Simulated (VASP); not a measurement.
A run of VASP 6.6.1 is set up as follows.

INCAR

```
  ALGO = Fast
  EDIFF = 1E-6
  ENCUT = 520
  GGA = PS
  ISIF = 2
  ISMEAR = 0
  LASPH = T
  LCHARG = F
  LREAL = F
  LWAVE = F
  NBANDS = 31
  NELM = 80
  PREC = Accurate
  SIGMA = 0.15
```

The input KPOINTS:

```
k-points
0
Gamma
  10 8 8
```

POSCAR

```
TiAl3
1.0
   -3.9479576782      0.0000000000      0.0000000000
    0.0000000000      3.9479576782      3.9479576782
    0.0000000000      3.9479576782     -3.9479576782
Ti Al
2 6
Direct
    0.0000000000     -0.0135766400     -0.0135766400
    0.0000000000      0.5135766400      0.5135766400
    0.5000000000      0.7314587678      0.7685412322
    0.5000000000      0.2685412322      0.2314587678
    0.5000000000      0.7314587678      0.2314587678
    0.5000000000      0.2685412322      0.7685412322
    1.0000000000      0.4908019765      0.0091980235
    1.0000000000      0.0091980235      0.4908019765
```

Potentials or basis: VASP PAW PBE potentials, release 64 (Ti_sv, Al).

Command:

```sh
$ cat potpaw_PBE.64/Ti_sv/POTCAR potpaw_PBE.64/Al/POTCAR > POTCAR
$ mpirun -np 1 vasp_std > vasp.out
```

What does it give for the band gap on the k mesh?

Zero (bands 21 and 22 overlap by 0.59 eV).

Predict the largest force.

1.466 eV/Å.

Forces in eV/Å, atoms in the order of the input:
```
Ti   0.000  0.572  0.063
Ti   0.000 -0.572  0.063
Al   0.000  0.000  1.301
Al   0.000  0.000 -1.466
Al   0.000  1.378 -0.030
Al   0.000 -1.378 -0.030
Al   0.000  0.000  0.252
Al   0.000  0.000 -0.154
```

Caveat: the cell differs from its parent crystal (atoms displaced along several vibrational modes); the PAW data sets were made with another functional, which shifts forces and pressure a little.

Time and hardware: the PBEsol single point behind this (8 atoms in its input) took 22 min of wall time on one MPI rank of AMD EPYC 7R13 (Zen 3). The host was shared with other jobs.
